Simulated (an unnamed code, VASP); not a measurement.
# Two plane-wave programs on Ti3Al

```
Ti Al
1.0
     2.82213    0.00000    0.00000
    -1.41106    2.44404    0.00000
     0.00000    0.00000    9.61951
Ti Al
3 1
Direct
  0.66667 0.33333 0.00000
  0.33333 0.66667 0.74023
  0.33333 0.66667 0.25977
  0.66667 0.33333 0.50000
```

Alike in both runs: task single point; functional PBEsol; k mesh 15 × 15 × 6; occupations gaussian, width 0.15 eV; no spin polarisation.

```csv
,VASP,unnamed code
version,VASP 6.6.1,unnamed code
potentials or method,"VASP PAW PBE potentials, release 64 (Ti_sv, Al)","scalar-relativistic, plane waves, PAW"
plane-wave cutoff (eV),520,520
valence electrons in the cell,39,39
```

The unnamed code gave:

| Property | Result |
| --- | --- |
| gap on the k mesh at the Fermi level (eV) | none |
| pressure (GPa) | -0.5 |
| traceless stress, the component that is largest in VASP (GPa) | -5.18 |
| rms of the force components (eV/Å) | 0.173 |

Problem. Estimate VASP's values.

Solution. gap on the k mesh at the Fermi level (eV): none; pressure (GPa): -0.6; traceless stress, the component that is largest in VASP (GPa): -5.08; rms of the force components (eV/Å): 0.176.

VASP's potentials were made for PBE, not for PBEsol, and the unnamed code warns of the same on its side. Atom by atom the forces differ by 0.003 eV/Å (rms over components). A gap of «none» marks a metal or a gap that the smearing closes.

Run times:

|  | VASP | unnamed code |
| --- | --- | --- |
| wall time | not given | 20 s |
| run on | 1 core | 2 threads |
| processor | Intel Xeon 6975P-C (Granite Rapids) | Arm Neoverse N1 |
| launch command | `mpirun -np 1 vasp_std > vasp.out` | `dft run input.yaml --threads 2 --pin off --max-ram 4096MiB --backend cpu --events-out ev --progress --plain --runs-dir out` |

Each time is that of a single run on a shared host, so it is rough. A time includes anything else that the run computed. The unnamed code was a development build.
